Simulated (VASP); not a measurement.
Li3F, 4 atoms in the cell. Symmetry: Pm-3m, No. 221, cubic system. The conventional cell has a = 3.523 Å, b = 3.523 Å, c = 3.523 Å, α = 90.00°, β = 90.00°, γ = 90.00°. Within 3.3 Å of Li (site symmetry 4/mmm) lie 8 Li at 2.49 Å and 4 F at 2.49 Å. Within 3.3 Å of F (site symmetry m-3m) lie 12 Li at 2.49 Å. 

```yaml
Program: VASP 6.6.1
Task: single point
Functional: PBE
Potentials_or_basis: VASP PAW PBE potentials, release 64 (Li_sv, F)
Cutoff: 750 eV
k_mesh: 10 × 10 × 10
Occupations: fermi-dirac, width 0.1 eV
Spin: no spin polarisation
Dipole_correction: no
Further_INCAR_settings: ALGO = Normal; EDIFF = 1e-06; NBANDS = 16
```

Potentials or basis: VASP PAW PBE potentials, release 64 (Li_sv, F).

Launch:

```console
$ cat potpaw_PBE.64/Li_sv/POTCAR potpaw_PBE.64/F/POTCAR > POTCAR
$ mpirun -np 1 vasp_std > vasp.out
```

Hardware: 1 thread of Intel Xeon 8481C, on a shared host.

Question: Estimate the wall time of this run.

Answer: Run time: 30 s on 1 thread of Intel Xeon 8481C (shared host), peak memory 0.2 GiB. Counts: scf iterations 12, k points 56.
